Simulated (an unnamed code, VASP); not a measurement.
SiO2: VASP beside the unnamed code

```
Si O
1.0
     4.22990    0.00000    0.00000
     0.00000    4.22990    0.00000
     0.00000    0.00000    2.59740
Si O
2 4
Direct
  0.50000 0.50000 0.50000
  0.00000 0.00000 0.00000
  0.69443 0.69443 0.00000
  0.19443 0.80557 0.50000
  0.30557 0.30557 0.00000
  0.80557 0.19443 0.50000
```

Alike in both runs: task single point; functional LDA; k mesh 6 × 6 × 8; occupations gaussian, width 0.05 eV; no spin polarisation.

|  | VASP | unnamed code |
| --- | --- | --- |
| version | VASP 6.6.1 | unnamed code |
| potentials or method | VASP PAW LDA potentials, release 64 (Si, O), cutoff 520 eV | scalar-relativistic, plane waves, PAW |
| valence electrons in the cell | 32 | 32 |

|  | VASP | unnamed code | unnamed code less VASP |
| --- | --- | --- | --- |
| gap on the k mesh at the Fermi level (eV) | 5.73 | 5.74 | +0.003 |
| least direct gap on the mesh (eV) | 5.73 | 5.74 | +0.003 |
| pressure (GPa) | -0.4 | -1.5 | -1.08 |
| traceless stress, the component that is largest in VASP (GPa) | 14.21 | 13.40 | -0.812 |
| rms of the force components (eV/Å) | 0.134 | 0.158 | +0.0240 |

LDA's correlation is that of Perdew and Zunger in VASP and of Perdew and Wang (1992) in the unnamed code. Atom by atom the forces differ by 0.024 eV/Å (rms over components).

Cost of the runs:

|  | VASP | unnamed code |
| --- | --- | --- |
| wall time | not given | 3.5 s |
| run on | 1 core | 2 threads |
| processor | Intel Xeon Platinum 8259CL (Skylake/Cascade Lake) | Arm Neoverse N1 |
| launch command | `mpirun -np 1 vasp_std > vasp.out` | `dft run input.yaml --threads 2 --pin off --max-ram 4096MiB --backend cpu --events-out ev --progress --plain --runs-dir out` |

Each run was timed once on a shared host, so it is rough. A time includes anything else that the run computed. The unnamed code was a development build. These times show the scale of the cost.
